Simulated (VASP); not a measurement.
# Ti2RuC3 (P1) in VASP: single point with PBE

Aim: the single point of Ti2RuC3 with PBE.

Program: VASP 6.6.1. These are calculated values, not measurements. Logs are shortened: lines on timing, memory, paths and dates and some standing lists are left out, and cuts for length are marked.

**1. The cell of the first run**

The typed cell holds 6 atoms: a = 4.162 Å, b = 2.999 Å, c = 5.518 Å, α = 89.99°, β = 114.25°, γ = 90.00°.

The cell was generated, and may not be a known phase.

**2. Single point, PBE**

The input, INCAR:

```
PREC = Accurate
ENCUT = 600
EDIFF = 1E-6
ISMEAR = 0
SIGMA = 0.2
LREAL = F
LASPH = T
NELM = 120
ALGO = Normal
ISIF = 2
LWAVE = F
LCHARG = F
GGA = PE
NBANDS = 34
GGA_COMPAT = F
```

The input, KPOINTS:

```
Automatic mesh
0
Gamma
  4 4 3
```

The input, POSCAR:

```
Ti2RuC3
1.0
    4.1168716170      0.4553479304     -0.4070302435
   -0.3067678013      2.9753141106      0.2244768148
   -1.7125373695     -0.5691427687      5.2143206037
Ti Ru C
2 1 3
Direct
    0.1617844491      0.9159760580      0.6667755695
    0.8352018567      0.9158359131      0.0813990322
    0.4118831989      0.4160594876      0.3150957330
    0.0073615995      0.4159729364      0.8846875090
    0.9376877010      0.4157591912      0.3752035124
    0.6299861449      0.4155687637      0.7428418739
```

Potentials or basis: VASP PAW PBE potentials, release 64 (Ti_sv, Ru_pv, C).

The run is started by

```
$ cat potpaw_PBE.64/Ti_sv/POTCAR potpaw_PBE.64/Ru_pv/POTCAR potpaw_PBE.64/C/POTCAR > POTCAR
$ mpirun -np 1 vasp_std > vasp.out
```

OUTCAR:

```text
PREC = Accurate
   ENCUT = 600
   EDIFF = 1E-6
   ISMEAR = 0
   LREAL = F
   LASPH = T
   NELM = 120
   ISIF = 2
   GGA = PE

 ion  position               nearest neighbor table
   1  0.162  0.916  0.667-   5 2.11   5 2.12   4 2.18   4 2.18   6 2.36   6 2.36   2 2.80   3 2.96
                             3 2.96
   2  0.835  0.916  0.081-   5 2.12   5 2.12   4 2.14   4 2.14   6 2.27   6 2.27   3 2.67   3 2.67
                             1 2.80   3 2.98   3 2.98
   3  0.412  0.416  0.315-   5 2.07   5 2.13   6 2.15   4 2.28   2 2.67   2 2.67   1 2.96   1 2.96
                             2 2.98   2 2.98
   4  0.007  0.416  0.885-   6 1.44   2 2.14   2 2.14   1 2.18   1 2.18   3 2.28
   5  0.938  0.416  0.375-   3 2.07   1 2.11   1 2.12   2 2.12   2 2.12   3 2.13
   6  0.630  0.416  0.743-   4 1.44   3 2.15   2 2.27   2 2.27   1 2.36   1 2.36

  LATTYP: Found a triclinic cell.
 ALAT       =     5.3762266550
 B/A-ratio  =     0.7741355747
 C/A-ratio  =     0.5579188802
 COS(alpha) =     0.0000409026
 COS(beta)  =     0.0001846405
 COS(gamma) =     0.3526096497

  Lattice vectors:

 A1 = (   2.4043342475,  -0.1137948383,   4.8072903602)
 A2 = (   4.1168716170,   0.4553479304,  -0.4070302435)
 A3 = (  -0.3067678013,   2.9753141106,   0.2244768148)

Analysis of symmetry for initial positions (statically):
=====================================================================
 Subroutine PRICEL returns:
 Original cell was already a primitive cell.

 Routine SETGRP: Setting up the symmetry group for a
 triclinic supercell.

 Subroutine GETGRP returns: Found  1 space group operations
 (whereof  1 operations were pure point group operations)
 out of a pool of  2 trial point group operations.

The static configuration has the point symmetry C_1 .

Analysis of symmetry for dynamics (positions and initial velocities):
=====================================================================
 Subroutine PRICEL returns:
 Original cell was already a primitive cell.

 Routine SETGRP: Setting up the symmetry group for a
 triclinic supercell.

 Subroutine GETGRP returns: Found  1 space group operations
 (whereof  1 operations were pure point group operations)
 out of a pool of  2 trial point group operations.

The dynamic configuration has the point symmetry C_1 .

 Subroutine INISYM returns: Found  1 space group operations
 (whereof  1 operations are pure point group operations),
 and found     1 'primitive' translations

----------------------------------------------------------------------------------------

                                     Primitive cell

  volume of cell :      62.8044

  direct lattice vectors                    reciprocal lattice vectors
     4.116871617  0.455347930 -0.407030243     0.249058962  0.019348335  0.083910211
    -0.306767801  2.975314111  0.224476815    -0.034116582  0.330703435  0.024891363
    -1.712537369 -0.569142769  5.214320604     0.020910281 -0.012726470  0.197258001

  length of vectors
     4.161928311  2.999498355  5.517775556     0.263525422  0.333389087  0.198771029

  position of ions in fractional coordinates (direct lattice)
     0.161784449  0.915976058  0.666775569
     0.835201857  0.915835913  0.081399032
     0.411883199  0.416059488  0.315095733
     0.007361600  0.415972936  0.884687509
     0.937687701  0.415759191  0.375203512
     0.629986145  0.415568764  0.742841874

  ion indices of the primitive-cell ions
   primitive index   ion index
                 1           1
                 2           2
                 3           3
                 4           4
                 5           5
                 6           6

----------------------------------------------------------------------------------------

 KPOINTS: Automatic mesh

Automatic generation of k-mesh.
 Grid dimensions read from file:
 generate k-points for:    4    4    3

 Generating k-lattice:

  Cartesian coordinates                     Fractional coordinates (reciprocal lattice)
     0.062264740  0.004837084  0.020977553     0.250000000 -0.000000000 -0.000000000
    -0.008529145  0.082675859  0.006222841     0.000000000  0.250000000 -0.000000000
     0.006970094 -0.004242157  0.065752667     0.000000000  0.000000000  0.333333333

  Length of vectors
     0.065881355  0.083347272  0.066257010

  Shift w.r.t. Gamma in fractional coordinates (k-lattice)
     0.000000000  0.000000000  0.000000000

 Subroutine IBZKPT returns following result:
 ===========================================

 Found     26 irreducible k-points:

 Following reciprocal coordinates:
            Coordinates               Weight
  0.000000  0.000000  0.000000      1.000000
  0.250000 -0.000000 -0.000000      2.000000
  0.500000 -0.000000 -0.000000      1.000000
  0.000000  0.250000 -0.000000      2.000000
  0.250000  0.250000 -0.000000      2.000000
  0.500000  0.250000 -0.000000      2.000000
[... 16 lines left out ...]
 -0.000000 -0.250000  0.333333      2.000000
  0.250000 -0.250000  0.333333      2.000000
 [... further k-points ...]
   k-points           NKPTS =     26   k-points in BZ     NKDIM =     26   number of bands    NBANDS=     34
   number of dos      NEDOS =    301   number of ions     NIONS =      6
   total plane-waves  NPLWV =  41472
   dimension x,y,z NGX =    36 NGY =   24 NGZ =   48
   dimension x,y,z NGXF=    72 NGYF=   48 NGZF=   96
   ions per type =               2   1   3
   NGX,Y,Z   is equivalent  to a cutoff of  14.38, 13.30, 14.46 a.u.
   NGXF,Y,Z  is equivalent  to a cutoff of  28.76, 26.60, 28.92 a.u.
 SYSTEM =  unknown system
   PREC   = accura    normal or accurate (medium, high low for compatibility)
   ISTART =      0    job   : 0-new  1-cont  2-samecut
   ICHARG =      2    charge: 1-file 2-atom 10-const
   ISPIN  =      1    spin polarized calculation?
   LNONCOLLINEAR =      F non collinear calculations
   LSORBIT =      F    spin-orbit coupling
   LASPH  =      T    aspherical Exc in radial PAW
   ENCUT  =  600.0 eV  44.10 Ry    6.64 a.u.   8.31  5.99 11.02*2*pi/ulx,y,z
   NELM   =    120;   NELMIN=  2; NELMDL= -5     # of ELM steps
   EDIFF  = 0.1E-05   stopping-criterion for ELM
   LREAL  =      F    real-space projection
   EDIFFG = 0.1E-04   stopping-criterion for IOM
   NSW    =      0    number of steps for IOM
   IBRION =     -1    ionic relax: 0-MD 1-quasi-New 2-CG
   NFREE  =      0    steps in history (QN), initial steepest desc. (CG)
   ISIF   =      2    stress and relaxation
   ISYM   =      2    0-nonsym 1-usesym 2-fastsym
   POTIM  = 0.5000    time-step for ionic-motion
   TEBEG  =    0.0;   TEEND  =   0.0 temperature during run
   PSTRESS=    0.0 pullay stress
   NELECT =      50.0000    total number of electrons
   NUPDOWN=      -1.0000    fix difference up-down
   EMIN   =  10.00;   EMAX   =-10.00  energy-range for DOS
   EFERMI =   0.00;   METHOD = LEGACY
   ISMEAR =     0;   SIGMA  =   0.20  broadening in eV -4-tet -1-fermi 0-gaus
   EFERMI_NEDOS =   21; number of points for ismear=-14 and -15
   IALGO  =     38    algorithm
   IMIX   =      4    mixing-type and parameters
     AMIX     =   0.40;   BMIX     =  1.00
     AMIX_MAG =   1.60;   BMIX_MAG =  1.00
  volume/ion in A,a.u.               =      10.47        70.64
  Fermi-wavevector in a.u.,A,eV,Ry     =   1.517288  2.867259 31.322841  2.302164
  Thomas-Fermi vector in A             =   2.626564
   LORBIT       =      0    0 simple, 1 ext, 2 COOP (PROOUT), +10 PAW based schemes
   GGA     = PE    functional components
   LHFCALC =     F    Hartree Fock is set to
   AEXX    =    0.0000 exact exchange contribution
   IVDW    =     0    specifies the selected vdW correction
   LEPSILON=     F    determine dielectric tensor
   LRPA    =     F    only Hartree local field effects (RPA)
 non-spin polarized calculation
 Gauss-broadening in eV      SIGMA  =   0.20
  energy-cutoff  :      600.00
  volume of cell :       62.80
 maximum number of plane-waves:      2114
 NGX is ok and might be reduce to    36

 number of electron      49.9999996 magnetization

 Free energy of the ion-electron system (eV)
  ---------------------------------------------------
  ext. energy  EPLUGINS =         0.00000000
  ---------------------------------------------------
  free energy    TOTEN  =       -53.19676734 eV

  energy without entropy =      -53.14285605  energy(sigma->0) =      -53.16981169

 E-fermi :   9.8627     XC(G=0): -12.7483

 val. band max:        9.8075879171   @ k =   0.5000  -0.0000  -0.0000
 cond. band min:       9.9273465187   @ k =   0.5000   0.2500   0.3333
 fundamental gap:      0.1197586017
 Fermi energy:         9.8626663150

 k-point     1 :       0.0000    0.0000    0.0000
  band No.  band energies     occupation
      1     -46.9441      2.00000
      2     -46.8461      2.00000
      3     -33.3319      2.00000
      4     -33.1078      2.00000
      5     -32.7577      2.00000
      6     -23.3973      2.00000
[... 26 lines left out ...]
     33      13.0752      0.00000
     34      13.7786      0.00000

 k-point     2 :       0.2500   -0.0000   -0.0000
  band No.  band energies     occupation
      1     -46.9386      2.00000
      2     -46.8516      2.00000
      3     -33.3325      2.00000
      4     -33.1086      2.00000
      5     -32.7573      2.00000
      6     -23.4004      2.00000
[... 26 lines left out ...]
     33      13.3364      0.00000
     34      13.9587      0.00000

 k-point     3 :       0.5000   -0.0000   -0.0000
  band No.  band energies     occupation
      1     -46.9322      2.00000
      2     -46.8579      2.00000
      3     -33.3330      2.00000
      4     -33.1094      2.00000
      5     -32.7569      2.00000
      6     -23.4089      2.00000
[... 26 lines left out ...]
     33      13.7019      0.00000
     34      13.8897      0.00000
[... 704 lines left out ...]
 k-point    23 :      -0.0000   -0.2500    0.3333
  band No.  band energies     occupation
      1     -46.9212      2.00000
      2     -46.8365      2.00000
      3     -33.3226      2.00000
      4     -33.0995      2.00000
      5     -32.8467      2.00000
      6     -23.3329      2.00000
[... 26 lines left out ...]
     33      13.2724      0.00000
     34      14.1598      0.00000

 k-point    24 :       0.2500   -0.2500    0.3333
  band No.  band energies     occupation
      1     -46.9174      2.00000
      2     -46.8400      2.00000
      3     -33.3242      2.00000
      4     -33.0999      2.00000
      5     -32.8468      2.00000
      6     -23.3607      2.00000
[... 26 lines left out ...]
     33      13.5856      0.00000
     34      14.5569      0.00000

 [... further k-points ...]

------------------------ aborting loop because EDIFF is reached ----------------------------------------

  FORCE on cell =-STRESS in cart. coord.  units (eV):
  Direction    XX          YY          ZZ          XY          YZ          ZX
  --------------------------------------------------------------------------------------
  -------------------------------------------------------------------------------------
  Total        0.1108125      0.0798442      0.0136132     -0.0095376     -0.0081643     -0.0005815
  in kB        2.8268910      2.0368733      0.3472798     -0.2433108     -0.2082771     -0.0148342
  external PRESSURE =       1.7370147 kB  Pullay stress =       0.0000000 kB

 VOLUME and BASIS-vectors are now :
 -----------------------------------------------------------------------------
  energy-cutoff  :      600.00
  volume of cell :       62.80
      direct lattice vectors                 reciprocal lattice vectors
     4.116871617  0.455347930 -0.407030243     0.249058962  0.019348335  0.083910211
    -0.306767801  2.975314111  0.224476815    -0.034116582  0.330703435  0.024891363
    -1.712537369 -0.569142769  5.214320604     0.020910281 -0.012726470  0.197258001

 POSITION                                       TOTAL-FORCE (eV/Angst)
 -----------------------------------------------------------------------------------
     -0.75682      2.41949      3.61655         0.005861     -0.003969      0.005347
      3.01807      3.05888      0.29007        -0.013180     -0.002240      0.038677
      1.02842      1.24612      1.56876        -0.009340     -0.006752     -0.006924
     -1.61236      0.73749      4.70342         0.050116      0.003009     -0.005768
      3.09025      1.45044      1.66809        -0.000190      0.005544     -0.006655
      1.19394      1.10053      3.71028        -0.033268      0.004408     -0.024678
 -----------------------------------------------------------------------------------
    total drift:                               -0.000082      0.000000     -0.000212

  FREE ENERGIE OF THE ION-ELECTRON SYSTEM (eV)
  ---------------------------------------------------
  free  energy   TOTEN  =       -53.1967673396 eV

  energy  without entropy=      -53.1428560470  energy(sigma->0) =      -53.16981169
```

It took 88 s on 1 thread of Intel Xeon 8481C, shared host; peak memory 0.23 GiB.

What came out:

| Property | Result |
| --- | --- |
| Free energy | -53.1968 eV |
| Pressure | 0.2 GPa |
| Largest force | 0.051 eV/Å |
| Band gap on the k mesh | zero (bands 25 and 26 overlap by 0.78 eV) |

Forces on the atoms (eV/Å):
```
Ti   0.006 -0.004  0.005
Ti  -0.013 -0.002  0.039
Ru  -0.009 -0.007 -0.007
C    0.050  0.003 -0.006
C    0.000  0.006 -0.007
C   -0.033  0.004 -0.025
```

Caveat: the k points lie up to 0.52 Å⁻¹ apart, too coarse for converged energies and pressures of a metal.

The gap in the log of VASP goes by the Fermi energy; the results here count the filled bands.